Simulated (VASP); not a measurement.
# TaF4 (I-43m) in VASP: single point with PBE

Aim: the single point of TaF4 with PBE.

Program: VASP 6.6.1. These are calculated values, not measurements. Logs are shortened: lines on timing, memory, paths and dates and some standing lists are left out, and cuts for length are marked.

## 1. The cell of the first run

The structure is cubic, space group I-43m (No. 217). Conventional cell: a = 4.947 Å, b = 4.947 Å, c = 4.947 Å, α = 90.00°, β = 90.00°, γ = 90.00°. Within 2.6 Å of Ta (site symmetry -43m) lie 8 F at 1.98 to 2.31 Å. F (site symmetry 3m) has 2 Ta at 1.98 to 2.31 Å and 6 F at 2.49 Å within 2.6 Å.

The cell was generated, and may not be a known phase.

## 2. Single point, PBE

Contents of INCAR:

```
SYSTEM = TaF4
PREC = Accurate
ENCUT = 700
EDIFF = 1E-6
ISMEAR = 0
SIGMA = 0.15
LREAL = .FALSE.
LASPH = .TRUE.
NELM = 120
ALGO = Normal
ISIF = 2
LWAVE = .FALSE.
LCHARG = .FALSE.
GGA = PE
NBANDS = 28
GGA_COMPAT = .FALSE.
```

Contents of KPOINTS:

```
regular mesh
0
G
  3 3 3
  0 0 0
```

Contents of POSCAR:

```
TaF4
1.0
   -2.4733125759      2.4733125759      2.4733125759
    2.4733125759     -2.4733125759      2.4733125759
    2.4733125759      2.4733125759     -2.4733125759
Ta F
1 4
Direct
    0.0000000000      0.0000000000      0.0000000000
    0.4610425894      0.4610425894      0.4610425894
    0.5389574106      0.0000000000      0.0000000000
    0.0000000000      0.0000000000      0.5389574106
    0.0000000000      0.5389574106      0.0000000000
```

Potentials or basis: VASP PAW PBE potentials, release 64 (Ta_sv_GW, F).

Command:

```
$ cat potpaw_PBE.64/Ta_sv_GW/POTCAR potpaw_PBE.64/F/POTCAR > POTCAR
$ mpirun -np 1 vasp_std > vasp.out
```

OUTCAR:

```text
SYSTEM = TaF4
   PREC = Accurate
   ENCUT = 700
   EDIFF = 1E-6
   ISMEAR = 0
   LREAL = .FALSE.
   LASPH = .TRUE.
   NELM = 120
   ISIF = 2
   GGA = PE

 ion  position               nearest neighbor table
   1  0.000  0.000  0.000-   2 1.98   3 1.98   4 1.98   5 1.98   5 2.31   4 2.31   3 2.31   2 2.31

   2  0.461  0.461  0.461-   1 1.98   1 2.31
   3  0.539  0.000  0.000-   1 1.98   1 2.31
   4  0.000  0.000  0.539-   1 1.98   1 2.31
   5  0.000  0.539  0.000-   1 1.98   1 2.31

  LATTYP: Found a body centered cubic cell.
 ALAT       =     4.9466251518

  Lattice vectors:

 A1 = (  -2.4733125759,   2.4733125759,   2.4733125759)
 A2 = (   2.4733125759,  -2.4733125759,   2.4733125759)
 A3 = (   2.4733125759,   2.4733125759,  -2.4733125759)

Analysis of symmetry for initial positions (statically):
=====================================================================
 Subroutine PRICEL returns:
 Original cell was already a primitive cell.

 Routine SETGRP: Setting up the symmetry group for a
 body centered cubic supercell.

 Subroutine GETGRP returns: Found 24 space group operations
 (whereof 24 operations were pure point group operations)
 out of a pool of 48 trial point group operations.

The static configuration has the point symmetry T_d .

Analysis of symmetry for dynamics (positions and initial velocities):
=====================================================================
 Subroutine PRICEL returns:
 Original cell was already a primitive cell.

 Routine SETGRP: Setting up the symmetry group for a
 body centered cubic supercell.

 Subroutine GETGRP returns: Found 24 space group operations
 (whereof 24 operations were pure point group operations)
 out of a pool of 48 trial point group operations.

The dynamic configuration has the point symmetry T_d .

 Subroutine INISYM returns: Found 24 space group operations
 (whereof 24 operations are pure point group operations),
 and found     1 'primitive' translations

----------------------------------------------------------------------------------------

                                     Primitive cell

  volume of cell :      60.5197

  direct lattice vectors                    reciprocal lattice vectors
    -2.473312576  2.473312576  2.473312576     0.000000000  0.202158031  0.202158031
     2.473312576 -2.473312576  2.473312576     0.202158031  0.000000000  0.202158031
     2.473312576  2.473312576 -2.473312576     0.202158031  0.202158031  0.000000000

  length of vectors
     4.283903044  4.283903044  4.283903044     0.285894629  0.285894629  0.285894629

  position of ions in fractional coordinates (direct lattice)
     0.000000000  0.000000000  0.000000000
     0.461042589  0.461042589  0.461042589
     0.538957411  0.000000000  0.000000000
     0.000000000  0.000000000  0.538957411
     0.000000000  0.538957411  0.000000000

  ion indices of the primitive-cell ions
   primitive index   ion index
                 1           1
                 2           2
                 3           3
                 4           4
                 5           5

----------------------------------------------------------------------------------------

 KPOINTS: regular mesh

Automatic generation of k-mesh.
 Grid dimensions read from file:
 generate k-points for:    3    3    3

 Generating k-lattice:

  Cartesian coordinates                     Fractional coordinates (reciprocal lattice)
     0.000000000  0.067386010  0.067386010     0.333333333  0.000000000  0.000000000
     0.067386010  0.000000000  0.067386010     0.000000000  0.333333333  0.000000000
     0.067386010  0.067386010  0.000000000     0.000000000  0.000000000  0.333333333

  Length of vectors
     0.095298210  0.095298210  0.095298210

  Shift w.r.t. Gamma in fractional coordinates (k-lattice)
     0.000000000  0.000000000  0.000000000

 Subroutine IBZKPT returns following result:
 ===========================================

 Found      4 irreducible k-points:

 Following reciprocal coordinates:
            Coordinates               Weight
  0.000000  0.000000  0.000000      1.000000
  0.333333  0.000000  0.000000     12.000000
  0.333333  0.333333  0.000000      8.000000
 -0.333333  0.333333  0.333333      6.000000
   k-points           NKPTS =      4   k-points in BZ     NKDIM =      4   number of bands    NBANDS=     28
   number of dos      NEDOS =    301   number of ions     NIONS =      5
   total plane-waves  NPLWV =  64000
   dimension x,y,z NGX =    40 NGY =   40 NGZ =   40
   dimension x,y,z NGXF=    80 NGYF=   80 NGZF=   80
   ions per type =               1   4
   NGX,Y,Z   is equivalent  to a cutoff of  15.52, 15.52, 15.52 a.u.
   NGXF,Y,Z  is equivalent  to a cutoff of  31.05, 31.05, 31.05 a.u.
 SYSTEM =  TaF4
   PREC   = accura    normal or accurate (medium, high low for compatibility)
   ISTART =      0    job   : 0-new  1-cont  2-samecut
   ICHARG =      2    charge: 1-file 2-atom 10-const
   ISPIN  =      1    spin polarized calculation?
   LNONCOLLINEAR =      F non collinear calculations
   LSORBIT =      F    spin-orbit coupling
   LASPH  =      T    aspherical Exc in radial PAW
   ENCUT  =  700.0 eV  51.45 Ry    7.17 a.u.   9.24  9.24  9.24*2*pi/ulx,y,z
   NELM   =    120;   NELMIN=  2; NELMDL= -5     # of ELM steps
   EDIFF  = 0.1E-05   stopping-criterion for ELM
   LREAL  =      F    real-space projection
   EDIFFG = 0.1E-04   stopping-criterion for IOM
   NSW    =      0    number of steps for IOM
   IBRION =     -1    ionic relax: 0-MD 1-quasi-New 2-CG
   NFREE  =      0    steps in history (QN), initial steepest desc. (CG)
   ISIF   =      2    stress and relaxation
   ISYM   =      2    0-nonsym 1-usesym 2-fastsym
   POTIM  = 0.5000    time-step for ionic-motion
   TEBEG  =    0.0;   TEEND  =   0.0 temperature during run
   PSTRESS=    0.0 pullay stress
   NELECT =      41.0000    total number of electrons
   NUPDOWN=      -1.0000    fix difference up-down
   EMIN   =  10.00;   EMAX   =-10.00  energy-range for DOS
   EFERMI =   0.00;   METHOD = LEGACY
   ISMEAR =     0;   SIGMA  =   0.15  broadening in eV -4-tet -1-fermi 0-gaus
   EFERMI_NEDOS =   21; number of points for ismear=-14 and -15
   IALGO  =     38    algorithm
   IMIX   =      4    mixing-type and parameters
     AMIX     =   0.40;   BMIX     =  1.00
     AMIX_MAG =   1.60;   BMIX_MAG =  1.00
  volume/ion in A,a.u.               =      12.10        81.68
  Fermi-wavevector in a.u.,A,eV,Ry     =   1.437818  2.717081 28.127587  2.067319
  Thomas-Fermi vector in A             =   2.556853
   LORBIT       =      0    0 simple, 1 ext, 2 COOP (PROOUT), +10 PAW based schemes
   GGA     = PE    functional components
   LHFCALC =     F    Hartree Fock is set to
   AEXX    =    0.0000 exact exchange contribution
   IVDW    =     0    specifies the selected vdW correction
   LEPSILON=     F    determine dielectric tensor
   LRPA    =     F    only Hartree local field effects (RPA)
 non-spin polarized calculation
 Gauss-broadening in eV      SIGMA  =   0.15
  energy-cutoff  :      700.00
  volume of cell :       60.52
 maximum number of plane-waves:      2551
 NGX is ok and might be reduce to    40
   NGX = 19   NGY = 19   NGZ = 19

 number of electron      41.0000015 magnetization

 Free energy of the ion-electron system (eV)
  ---------------------------------------------------
  ext. energy  EPLUGINS =         0.00000000
  ---------------------------------------------------
  free energy    TOTEN  =       -35.39294990 eV

  energy without entropy =      -35.32464138  energy(sigma->0) =      -35.35879564

 E-fermi :   5.5240     XC(G=0): -10.3217

 val. band max:        5.4837848430   @ k =   0.3333   0.0000   0.0000
 cond. band min:       5.5763252111   @ k =   0.3333   0.0000   0.0000
 fundamental gap:      0.0925403681
 Fermi energy:         5.5239596251

 k-point     1 :       0.0000    0.0000    0.0000
  band No.  band energies     occupation
      1     -65.9636      2.00000
      2     -32.3813      2.00000
      3     -32.3813      2.00000
      4     -32.3813      2.00000
      5     -21.2081      2.00000
      6     -20.0958      2.00000
[... 20 lines left out ...]
     27      15.4384      0.00000
     28      16.2424      0.00000

 k-point     2 :       0.3333    0.0000    0.0000
  band No.  band energies     occupation
      1     -65.9634      2.00000
      2     -32.4453      2.00000
      3     -32.4113      2.00000
      4     -32.3802      2.00000
      5     -20.8169      2.00000
      6     -20.1314      2.00000
[... 20 lines left out ...]
     27      14.1315      0.00000
     28      14.8002      0.00000

 k-point     3 :       0.3333    0.3333    0.0000
  band No.  band energies     occupation
      1     -65.9631      2.00000
      2     -32.4438      2.00000
      3     -32.4438      2.00000
      4     -32.3952      2.00000
      5     -20.5041      2.00000
      6     -20.1470      2.00000
[... 20 lines left out ...]
     27      13.1423      0.00000
     28      13.1423      0.00000

 k-point     4 :      -0.3333    0.3333    0.3333
  band No.  band energies     occupation
      1     -65.9630      2.00000
      2     -32.4435      2.00000
      3     -32.4419      2.00000
      4     -32.4419      2.00000
      5     -20.4267      2.00000
      6     -20.1230      2.00000
[... 20 lines left out ...]
     27      14.2495      0.00000
     28      15.8256      0.00000

------------------------ aborting loop because EDIFF is reached ----------------------------------------

  FORCE on cell =-STRESS in cart. coord.  units (eV):
  Direction    XX          YY          ZZ          XY          YZ          ZX
  --------------------------------------------------------------------------------------
  -------------------------------------------------------------------------------------
  Total       -0.2096654     -0.2096654     -0.2096654      0.0000000      0.0000000     -0.0000000
  in kB       -5.5506052     -5.5506052     -5.5506052      0.0000000      0.0000000     -0.0000000
  external PRESSURE =      -5.5506052 kB  Pullay stress =       0.0000000 kB

 VOLUME and BASIS-vectors are now :
 -----------------------------------------------------------------------------
  energy-cutoff  :      700.00
  volume of cell :       60.52
      direct lattice vectors                 reciprocal lattice vectors
    -2.473312576  2.473312576  2.473312576     0.000000000  0.202158031  0.202158031
     2.473312576 -2.473312576  2.473312576     0.202158031  0.000000000  0.202158031
     2.473312576  2.473312576 -2.473312576     0.202158031  0.202158031  0.000000000

 POSITION                                       TOTAL-FORCE (eV/Angst)
 -----------------------------------------------------------------------------------
      0.00000      0.00000      0.00000         0.000000      0.000000     -0.000000
      1.14030      1.14030      1.14030         0.043283      0.043283      0.043283
     -1.33301      1.33301      1.33301         0.043283     -0.043283     -0.043283
      1.33301      1.33301     -1.33301        -0.043283     -0.043283      0.043283
      1.33301     -1.33301      1.33301        -0.043283      0.043283     -0.043283
 -----------------------------------------------------------------------------------
    total drift:                               -0.000000     -0.000000     -0.000000

  FREE ENERGIE OF THE ION-ELECTRON SYSTEM (eV)
  ---------------------------------------------------
  free  energy   TOTEN  =       -35.3929499029 eV

  energy  without entropy=      -35.3246413755  energy(sigma->0) =      -35.35879564
```

Wall time 16 s (1 thread of AMD EPYC 7R13 (Zen 3), shared host); peak memory 0.21 GiB.

Results:

```yaml
Free_energy: -35.3929 eV
Pressure: -0.6 GPa
Largest_force: 0.075 eV/Å
Band_gap_on_the_k_mesh: zero (an odd number of electrons rules out a gap without spin polarisation)
```

Forces in eV/Å, atoms in the order of the input:
```
Ta   0.000  0.000  0.000
F    0.043  0.043  0.043
F    0.043 -0.043 -0.043
F   -0.043 -0.043  0.043
F   -0.043  0.043 -0.043
```

Caveat: the k points lie up to 0.60 Å⁻¹ apart, too coarse for converged energies and pressures of a metal; spin-orbit coupling is left out, which moves the levels of the heavy elements; an odd number of electrons without spin polarisation forces a metal; a magnetic or distorted state may lie lower.

The gap in the log of VASP goes by the Fermi energy; the results here count the filled bands.